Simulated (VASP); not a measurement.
InB2: single point with PBE

Crystal: InB2.

```
In B
1.0
     1.70523    0.98452    4.37318
    -1.70523    0.98452    4.37318
     0.00000   -1.96903    4.37318
In B
1 2
Direct
  0.00000 0.00000 0.00000
  0.41606 0.41606 0.41606
  0.58394 0.58394 0.58394
```

The cell was generated, and may not be a known phase.

```
Program                : VASP 6.6.1
Task                   : single point
Functional             : PBE
Potentials or basis    : VASP PAW PBE potentials, release 64 (In_d, B)
Cutoff                 : 520 eV
k mesh                 : 6 × 6 × 6
Occupations            : gaussian, width 0.1 eV
Spin                   : no spin polarisation
Dipole correction      : no
Further INCAR settings : ALGO = Normal; EDIFF = 1e-07; NBANDS = 16
```

* Pressure: 9.5 GPa
* Largest force: 3.050 eV/Å
* Band gap on the k mesh: zero (an odd number of electrons rules out a gap without spin polarisation)

Forces in eV/Å, atoms in the order of the input:
```
In   0.000  0.000  0.000
B    0.000  0.000  3.050
B    0.000  0.000 -3.050
```

Stress tensor (GPa, compression positive):
```
 22.02   0.00   0.00
  0.00  22.02   0.00
  0.00   0.00 -15.59
```

Levels at points of the mesh, in eV from the Fermi level:
```tsv
k point	band 6	band 7	band 8	band 9	band 10	band 11	band 12	band 13	band 14	band 15
(0.00, 0.00, 0.00)	-11.54	-4.62	-3.20	1.53	1.53	3.47	3.47	4.90	8.57	9.61
(0.50, 0.00, 0.00)	-8.00	-6.81	-2.99	-1.07	-0.41	0.28	2.28	5.41	6.06	7.45
(0.50, 0.50, 0.00)	-7.25	-6.89	-3.81	-2.85	-1.25	2.10	4.23	5.47	6.02	10.22
(0.50, 0.50, 0.50)	-10.74	-7.94	1.23	2.22	2.22	2.65	2.65	5.10	6.49	9.34
```

It took 94 s on 1 thread of Intel Xeon 8259CL, with other jobs on the host, peak memory 0.18 GiB.

Caveat: the k points lie up to 0.36 Å⁻¹ apart, too coarse for converged energies and pressures of a metal; spin-orbit coupling is left out, which moves the levels of the heavy elements; an odd number of electrons without spin polarisation forces a metal; a magnetic or distorted state may lie lower.
